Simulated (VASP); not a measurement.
A run of VASP 6.6.1:

Contents of INCAR:

```
  PREC = Accurate
  ENCUT = 520
  EDIFF = 1E-6
  ISMEAR = 1
  SIGMA = 0.1
  LREAL = False
  LASPH = True
  NELM = 150
  ALGO = Normal
  ISIF = 2
  LWAVE = False
  LCHARG = False
  MAGMOM = 0 0 0 0 0 0
  LORBIT = 11
  LSORBIT = True
  GGA_COMPAT = False
  LORBMOM = True
  LMAXMIX = 4
  GGA = PS
  NBANDS = 31
```

Contents of KPOINTS:

```
regular mesh
0
Gamma
  6 6 6
```

The input POSCAR:

```
RbPd
1.0
    0.0000000000      3.2364828700      3.2364828700
    3.2364828700      0.0000000000      3.2364828700
    3.2364828700      3.2364828700      0.0000000000
Rb Pd
1 1
Direct
    0.0000000000      0.0000000000      0.0000000000
    0.7500000000      0.7500000000      0.7500000000
```

Potentials or basis: VASP PAW PBE potentials, release 64 (Rb_sv, Pd).

Run with:

```sh
$ cat potpaw_PBE.64/Rb_sv/POTCAR potpaw_PBE.64/Pd/POTCAR > POTCAR
$ mpirun -np 1 vasp_ncl > vasp.out
```

Hardware: 1 thread of Intel(R) Xeon(R) Platinum 8375C CPU @ 2.90GHz (Ice Lake), with other jobs on the host.

Task: How long does it take, and how much memory?

Result: Wall time 120 s on 1 thread of Intel(R) Xeon(R) Platinum 8375C CPU @ 2.90GHz (Ice Lake), with other jobs on the host, peak memory 0.41 GiB. Counts: scf iterations 14, k points 22.
